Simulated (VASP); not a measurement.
Wanted: the native input for a VASP 6.6.1 run.

```
Task                   : single point
Functional             : PBE
Potentials or basis    : VASP PAW PBE potentials, release 64 (Mg, Pb_d, N)
Cutoff                 : 600 eV
k mesh                 : 6 × 6 × 2
Occupations            : gaussian, width 0.1 eV
Spin                   : no spin polarisation
Dipole correction      : no
Further INCAR settings : ALGO = Normal; EDIFF = 1e-06; NBANDS = 28
```

The structure of MgPb2N2 lies in POSCAR:

```
MgPb2N2
1.0
    3.2625193396      0.0000000000      0.0000000000
   -1.6312596698      2.8254246284      0.0000000000
    0.0000000000      0.0000000000      8.8831096364
Mg Pb N
1 2 2
Direct
    0.0000000000      0.0000000000      0.0000000000
    0.6666666667      0.3333333333      0.2865500000
    0.3333333333      0.6666666667      0.7134500000
    0.6666666667      0.3333333333      0.8618210000
    0.3333333333      0.6666666667      0.1381790000
```

These files were run (other wordings do the same):

INCAR

```
PREC = Accurate
ENCUT = 600
EDIFF = 1E-6
ISMEAR = 0
SIGMA = 0.1
LREAL = False
LASPH = True
NELM = 120
ALGO = Normal
ISIF = 2
LWAVE = False
LCHARG = False
GGA = PE
NBANDS = 28
GGA_COMPAT = False
```

KPOINTS

```
Automatic mesh
0
Gamma
  6 6 2
```

Potentials or basis: VASP PAW PBE potentials, release 64 (Mg, Pb_d, N).

Run with:

```bash
$ cat potpaw_PBE.64/Mg/POTCAR potpaw_PBE.64/Pb_d/POTCAR potpaw_PBE.64/N/POTCAR > POTCAR
$ mpirun -np 1 vasp_std > vasp.out
```

Results of the run:

```json
{
 "Pressure": "12.1 GPa",
 "Largest force": "1.327 eV/Å",
 "Band gap on the k mesh": "0.86 eV (least direct gap 1.08 eV)"
}
```

Caveat: the cell stands under pressure; spin-orbit coupling is left out, which moves the levels of the heavy elements; forces of over 1 eV/Å act on the atoms, so gaps and moduli don't describe the material at rest.

It used 54 s of CPU time on 1 thread of Intel Xeon 8481C, with other jobs on the host.
